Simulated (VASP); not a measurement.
# Y (P6_3/mmc) in VASP: a series of runs, part 2 of 2

VASP 6.6.1. Earlier steps stand in the parts before.

## 4. Single point, PBEsol

INCAR reads:

```
SYSTEM = Y
PREC = Accurate ; ENCUT = 520
EDIFF = 1E-6 ; ISMEAR = 0
SIGMA = 0.15 ; LREAL = .FALSE.
LASPH = .TRUE. ; NELM = 80
ALGO = Fast ; ISIF = 2
LWAVE = .FALSE. ; LCHARG = .FALSE.
GGA = PS ; NBANDS = 18
```

KPOINTS reads:

```
Automatic mesh
0
G
  18 18 10
  0 0 0
```

POSCAR reads:

```
Y
1.0
    3.7015259911      0.0000000000      0.0000000000
   -1.8507629955      3.2056155411      0.0000000000
    0.0000000000      0.0000000000      5.5930956399
Y
2
Direct
    0.3333333333      0.6666666667      0.2500000000
    0.6666666667      0.3333333333      0.7500000000
```

Potentials or basis: VASP PAW PBE potentials, release 64 (Y_sv).

Started as:

```
$ cat potpaw_PBE.64/Y_sv/POTCAR > POTCAR
$ mpirun -np 1 vasp_std > vasp.out
```

OUTCAR:

```text
SYSTEM = Y
   PREC = Accurate
   ENCUT = 520
   EDIFF = 1E-6
   ISMEAR = 0
   LREAL = .FALSE.
   LASPH = .TRUE.
   NELM = 80
   ISIF = 2
   GGA = PS

 ion  position               nearest neighbor table
   1  0.333  0.667  0.250-   2 3.52   2 3.52   2 3.52   2 3.52   2 3.52   2 3.52
   2  0.667  0.333  0.750-   1 3.52   1 3.52   1 3.52   1 3.52   1 3.52   1 3.52

  LATTYP: Found a hexagonal cell.
 ALAT       =     3.7015259911
 C/A-ratio  =     1.5110242785

  Lattice vectors:

 A1 = (   3.7015259911,   0.0000000000,   0.0000000000)
 A2 = (  -1.8507629955,   3.2056155411,   0.0000000000)
 A3 = (   0.0000000000,   0.0000000000,   5.5930956399)

Analysis of symmetry for initial positions (statically):
=====================================================================
 Subroutine PRICEL returns:
 Original cell was already a primitive cell.

 Routine SETGRP: Setting up the symmetry group for a
 hexagonal supercell.

 Subroutine GETGRP returns: Found 24 space group operations
 (whereof 12 operations were pure point group operations)
 out of a pool of 24 trial point group operations.

The static configuration has the point symmetry D_3d.
 The point group associated with its full space group is D_6h.

Analysis of symmetry for dynamics (positions and initial velocities):
=====================================================================
 Subroutine PRICEL returns:
 Original cell was already a primitive cell.

 Routine SETGRP: Setting up the symmetry group for a
 hexagonal supercell.

 Subroutine GETGRP returns: Found 24 space group operations
 (whereof 12 operations were pure point group operations)
 out of a pool of 24 trial point group operations.

The dynamic configuration has the point symmetry D_3d.
 The point group associated with its full space group is D_6h.

 Subroutine INISYM returns: Found 24 space group operations
 (whereof 12 operations are pure point group operations),
 and found     1 'primitive' translations

----------------------------------------------------------------------------------------

                                     Primitive cell

  volume of cell :      66.3658

  direct lattice vectors                    reciprocal lattice vectors
     3.701525991  0.000000000  0.000000000     0.270158849  0.155976284  0.000000000
    -1.850762996  3.205615541  0.000000000     0.000000000  0.311952568  0.000000000
     0.000000000  0.000000000  5.593095640     0.000000000  0.000000000  0.178791865

  length of vectors
     3.701525991  3.701525991  5.593095640     0.311952568  0.311952568  0.178791865

  position of ions in fractional coordinates (direct lattice)
     0.333333333  0.666666667  0.250000000
     0.666666667  0.333333333  0.750000000

  ion indices of the primitive-cell ions
   primitive index   ion index
                 1           1
                 2           2

----------------------------------------------------------------------------------------

 KPOINTS: Automatic mesh

Automatic generation of k-mesh.
 Grid dimensions read from file:
 generate k-points for:   18   18   10

 Generating k-lattice:

  Cartesian coordinates                     Fractional coordinates (reciprocal lattice)
     0.015008825  0.008665349  0.000000000     0.055555556  0.000000000  0.000000000
     0.000000000  0.017330698  0.000000000     0.000000000  0.055555556  0.000000000
     0.000000000  0.000000000  0.017879186     0.000000000  0.000000000  0.100000000

  Length of vectors
     0.017330698  0.017330698  0.017879186

  Shift w.r.t. Gamma in fractional coordinates (k-lattice)
     0.000000000  0.000000000  0.000000000

 Subroutine IBZKPT returns following result:
 ===========================================

 Found    222 irreducible k-points:

 Following reciprocal coordinates:
            Coordinates               Weight
  0.000000  0.000000  0.000000      1.000000
  0.055556  0.000000  0.000000      6.000000
  0.111111  0.000000  0.000000      6.000000
  0.166667  0.000000  0.000000      6.000000
  0.222222  0.000000  0.000000      6.000000
  0.277778  0.000000  0.000000      6.000000
[... 16 lines left out ...]
  0.333333  0.111111  0.000000     12.000000
  0.388889  0.111111  0.000000     12.000000
 [... further k-points ...]
   k-points           NKPTS =    222   k-points in BZ     NKDIM =    222   number of bands    NBANDS=     18
   number of dos      NEDOS =    301   number of ions     NIONS =      2
   total plane-waves  NPLWV =  32928
   dimension x,y,z NGX =    28 NGY =   28 NGZ =   42
   dimension x,y,z NGXF=    56 NGYF=   56 NGZF=   84
   ions per type =               2
   NGX,Y,Z   is equivalent  to a cutoff of  12.58, 12.58, 12.48 a.u.
   NGXF,Y,Z  is equivalent  to a cutoff of  25.15, 25.15, 24.97 a.u.
 SYSTEM =  Y
   PREC   = accura    normal or accurate (medium, high low for compatibility)
   ISTART =      0    job   : 0-new  1-cont  2-samecut
   ICHARG =      2    charge: 1-file 2-atom 10-const
   ISPIN  =      1    spin polarized calculation?
   LNONCOLLINEAR =      F non collinear calculations
   LSORBIT =      F    spin-orbit coupling
   LASPH  =      T    aspherical Exc in radial PAW
   ENCUT  =  520.0 eV  38.22 Ry    6.18 a.u.   6.88  6.88 10.40*2*pi/ulx,y,z
   NELM   =     80;   NELMIN=  2; NELMDL= -5     # of ELM steps
   EDIFF  = 0.1E-05   stopping-criterion for ELM
   LREAL  =      F    real-space projection
   EDIFFG = 0.1E-04   stopping-criterion for IOM
   NSW    =      0    number of steps for IOM
   IBRION =     -1    ionic relax: 0-MD 1-quasi-New 2-CG
   NFREE  =      0    steps in history (QN), initial steepest desc. (CG)
   ISIF   =      2    stress and relaxation
   ISYM   =      2    0-nonsym 1-usesym 2-fastsym
   POTIM  = 0.5000    time-step for ionic-motion
   TEBEG  =    0.0;   TEEND  =   0.0 temperature during run
   PSTRESS=    0.0 pullay stress
   NELECT =      22.0000    total number of electrons
   NUPDOWN=      -1.0000    fix difference up-down
   EMIN   =  10.00;   EMAX   =-10.00  energy-range for DOS
   EFERMI =   0.00;   METHOD = LEGACY
   ISMEAR =     0;   SIGMA  =   0.15  broadening in eV -4-tet -1-fermi 0-gaus
   EFERMI_NEDOS =   21; number of points for ismear=-14 and -15
   IALGO  =     68    algorithm
   IMIX   =      4    mixing-type and parameters
     AMIX     =   0.40;   BMIX     =  1.00
     AMIX_MAG =   1.60;   BMIX_MAG =  1.00
  volume/ion in A,a.u.               =      33.18       223.93
  Fermi-wavevector in a.u.,A,eV,Ry     =   1.133011  2.141081 17.465997  1.283715
  Thomas-Fermi vector in A             =   2.269713
   LORBIT       =      0    0 simple, 1 ext, 2 COOP (PROOUT), +10 PAW based schemes
   GGA     = PS    functional components
   LHFCALC =     F    Hartree Fock is set to
   AEXX    =    0.0000 exact exchange contribution
   IVDW    =     0    specifies the selected vdW correction
   LEPSILON=     F    determine dielectric tensor
   LRPA    =     F    only Hartree local field effects (RPA)
 non-spin polarized calculation
 RMM-DIIS sequential band-by-band and
 Gauss-broadening in eV      SIGMA  =   0.15
  energy-cutoff  :      520.00
  volume of cell :       66.37
 maximum number of plane-waves:      1803
 NGX is ok and might be reduce to    28

 number of electron      22.0000001 magnetization

 Free energy of the ion-electron system (eV)
  ---------------------------------------------------
  ext. energy  EPLUGINS =         0.00000000
  ---------------------------------------------------
  free energy    TOTEN  =       -13.62498130 eV

  energy without entropy =      -13.58241447  energy(sigma->0) =      -13.60369788

 E-fermi :   2.8194     XC(G=0):  -9.4924

 val. band max:        2.8190013081   @ k =   0.4444   0.1111   0.4000
 cond. band min:       2.8250691397   @ k =   0.2222   0.1667   0.4000
 fundamental gap:      0.0060678316
 Fermi energy:         2.8193853159

 k-point     1 :       0.0000    0.0000    0.0000
  band No.  band energies     occupation
      1     -39.7981      2.00000
      2     -39.7164      2.00000
      3     -20.1079      2.00000
      4     -19.6439      2.00000
      5     -19.6439      2.00000
      6     -19.5381      2.00000
[... 10 lines left out ...]
     17       5.3817      0.00000
     18       5.3817      0.00000
[... 463 lines left out ...]
 k-point    24 :       0.3889    0.1111    0.0000
  band No.  band energies     occupation
      1     -39.7420      2.00000
      2     -39.7151      2.00000
      3     -19.9485      2.00000
      4     -19.8568      2.00000
      5     -19.8394      2.00000
      6     -19.7646      2.00000
[... 10 lines left out ...]
     17       7.5356      0.00000
     18       8.2759      0.00000

 [... further k-points ...]

------------------------ aborting loop because EDIFF is reached ----------------------------------------

  FORCE on cell =-STRESS in cart. coord.  units (eV):
  Direction    XX          YY          ZZ          XY          YZ          ZX
  --------------------------------------------------------------------------------------
  -------------------------------------------------------------------------------------
  Total       -1.1804881     -1.1804881     -0.5384035     -0.0000000     -0.0000000     -0.0000000
  in kB      -28.4988751    -28.4988751    -12.9979232     -0.0000000     -0.0000000     -0.0000000
  external PRESSURE =     -23.3318911 kB  Pullay stress =       0.0000000 kB

 VOLUME and BASIS-vectors are now :
 -----------------------------------------------------------------------------
  energy-cutoff  :      520.00
  volume of cell :       66.37
      direct lattice vectors                 reciprocal lattice vectors
     3.701525991  0.000000000  0.000000000     0.270158849  0.155976284  0.000000000
    -1.850762996  3.205615541  0.000000000     0.000000000  0.311952568  0.000000000
     0.000000000  0.000000000  5.593095640     0.000000000  0.000000000  0.178791865

 POSITION                                       TOTAL-FORCE (eV/Angst)
 -----------------------------------------------------------------------------------
     -0.00000      2.13708      1.39827        -0.000000     -0.000000      0.000000
      1.85076      1.06854      4.19482         0.000000      0.000000      0.000000
 -----------------------------------------------------------------------------------
    total drift:                               -0.000000      0.000000     -0.000000

  FREE ENERGIE OF THE ION-ELECTRON SYSTEM (eV)
  ---------------------------------------------------
  free  energy   TOTEN  =       -13.6249812972 eV

  energy  without entropy=      -13.5824144682  energy(sigma->0) =      -13.60369788
```

OSZICAR:

```text
N       E                     dE             d eps       ncg     rms          rms(c)
DAV:   1     0.872453643774E+02    0.87245E+02   -0.11248E+04  8000   0.115E+03
DAV:   2    -0.660614040485E+01   -0.93852E+02   -0.92284E+02  9924   0.259E+02
DAV:   3    -0.139004968114E+02   -0.72944E+01   -0.72336E+01 13898   0.428E+01
[... 11 lines left out ...]
RMM:  15    -0.136249750724E+02   -0.76462E-05   -0.68077E-05 13713   0.307E-02    0.190E-02
RMM:  16    -0.136249781568E+02   -0.30844E-05   -0.32949E-05 11288   0.172E-02    0.233E-03
RMM:  17    -0.136249797497E+02   -0.15929E-05   -0.15565E-05  9923   0.110E-02    0.258E-03
RMM:  18    -0.136249807656E+02   -0.10159E-05   -0.96563E-06  8189   0.768E-03    0.138E-03
RMM:  19    -0.136249812972E+02   -0.53158E-06   -0.50229E-06  7407   0.620E-03
   1 F= -.13624981E+02 E0= -.13603698E+02  d E =-.425668E-01
```

Run time: 7.3 min. Hardware: 1 thread of AMD EPYC 7R43 (Zen 3), shared host; peak memory 0.33 GiB.

What came out:

```
Free energy            : -13.6250 eV
Pressure               : -2.3 GPa
Band gap on the k mesh : zero (bands 11 and 12 overlap by 1.65 eV)
```

Levels at points of the mesh, in eV from the Fermi level:
```tsv
k point	band 8	band 9	band 10	band 11	band 12	band 13	band 14	band 15
(0.00, 0.00, 0.00)	-22.30	-4.67	-1.79	1.13	1.68	1.68	2.29	2.35
(0.50, 0.00, 0.00)	-22.40	-1.71	-1.17	-0.73	-0.20	1.30	1.54	2.21
(0.00, 0.00, 0.50)	-22.41	-3.16	-3.16	1.10	1.10	1.54	1.54	1.54
(0.50, 0.00, 0.50)	-22.45	-1.62	-1.62	0.14	0.14	1.38	1.38	2.63
```

Caveat: the PAW data sets were made with another functional, which shifts forces and pressure a little.

## 5. The runs side by side

| cell | gap on the mesh (eV) | pressure (GPa) |
| --- | --- | --- |
| a = 3.754, b = 3.754, c = 5.437 Å, angles 90.0, 90.0, 120.0°, 2 atoms | none | -2.3 |
| a = 3.537, b = 3.537, c = 6.124 Å, angles 90.0, 90.0, 120.0°, 2 atoms | none | -2.3 |
| a = 3.702, b = 3.702, c = 5.593 Å, angles 90.0, 90.0, 120.0°, 2 atoms | none | -2.3 |

Alike in all rows: task single point; level PBEsol; potentials or basis VASP PAW PBE potentials, release 64 (Y_sv); no spin polarisation; k mesh 18 × 18 × 10; cutoff (eV) 520; smearing gaussian 0.15 eV.

Caveats: the PAW data sets were made with another functional, which shifts forces and pressure a little; the stress differs along the axes, from -6 to -1 GPa (at least some runs).

Absolute energies hang on the potentials; compare differences alone.
